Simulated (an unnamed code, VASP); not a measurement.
Two plane-wave programs on TaN

Contents of INCAR:

```
PREC = Accurate
ENCUT = 700
EDIFF = 1E-6
ISMEAR = 0
SIGMA = 0.15
LREAL = F
LASPH = T
NELM = 120
ALGO = Normal
ISIF = 2
LWAVE = F
LCHARG = F
GGA = PS
NBANDS = 16
GGA_COMPAT = F
```

Contents of KPOINTS:

```
Automatic mesh
0
Gamma
  24 24 24
```

The input POSCAR:

```
TaN
1.0
    0.0000000000      2.1878447036      2.1222093625
    2.1878447036      0.0000000000      2.1222093625
    2.1878447036      2.1878447036      0.0000000000
Ta N
1 1
Direct
    0.5000000000      0.5000000000      0.5000000000
    0.0000000000      0.0000000000      0.0000000000
```

Input for the unnamed code:

```yaml
crystal:
  lattice:
    - [0.0, 2.1878447036, 2.1222093625]
    - [2.1878447036, 0.0, 2.1222093625]
    - [2.1878447036, 2.1878447036, 0.0]
  atoms:
    - { symbol: Ta, position: [0.5, 0.5, 0.5] }
    - { symbol: "N", position: [0.0, 0.0, 0.0] }
basis:
  ecutwfc: 420
kpoints:
  mp_grid: { grid: [24, 24, 24] }
hamiltonian:
  xc: pbesol
scf:
  occupations: { method: gaussian, width: 0.15 }
output:
  forces: true
  stress: true
  eigenvalues: true
```

Change from the starting cell: strain +0.000 along x and y, -0.030 along z, atoms carried along.

Alike in both runs: task single point; functional PBEsol; k mesh 24 × 24 × 24; occupations gaussian, width 0.15 eV; no spin polarisation.

```csv
,VASP,unnamed code
version,VASP 6.6.1,unnamed code
potentials or method,"VASP PAW PBE potentials, release 64 (Ta_sv_GW, N)","scalar-relativistic, plane waves, PAW"
plane-wave cutoff (eV),700,420
valence electrons in the cell,18,18
```

The unnamed code gave:

- gap on the k mesh at the Fermi level (eV): none
- pressure (GPa): 12.5
- traceless stress, the component that is largest in VASP (GPa): 15.78

Task: Estimate VASP's values.

Result: gap on the k mesh at the Fermi level (eV): none; pressure (GPa): 12.6; traceless stress, the component that is largest in VASP (GPa): 15.84.

VASP's potentials were made for PBE, not for PBEsol. A gap of «none» marks a metal or a gap that the smearing closes.

Spin-orbit coupling is off throughout.

Time and hardware:

- unnamed code: 11 s of wall time on 2 threads of an Arm Neoverse V1, started by `dft run input.yaml --threads 2 --pin off --max-ram 5120MiB --backend cpu --events-out ev --progress --plain --runs-dir out`.

Each time is that of a single run on a shared host, so it is rough. A time includes anything else that the run computed. The unnamed code was a development build. These times show the scale of the cost.
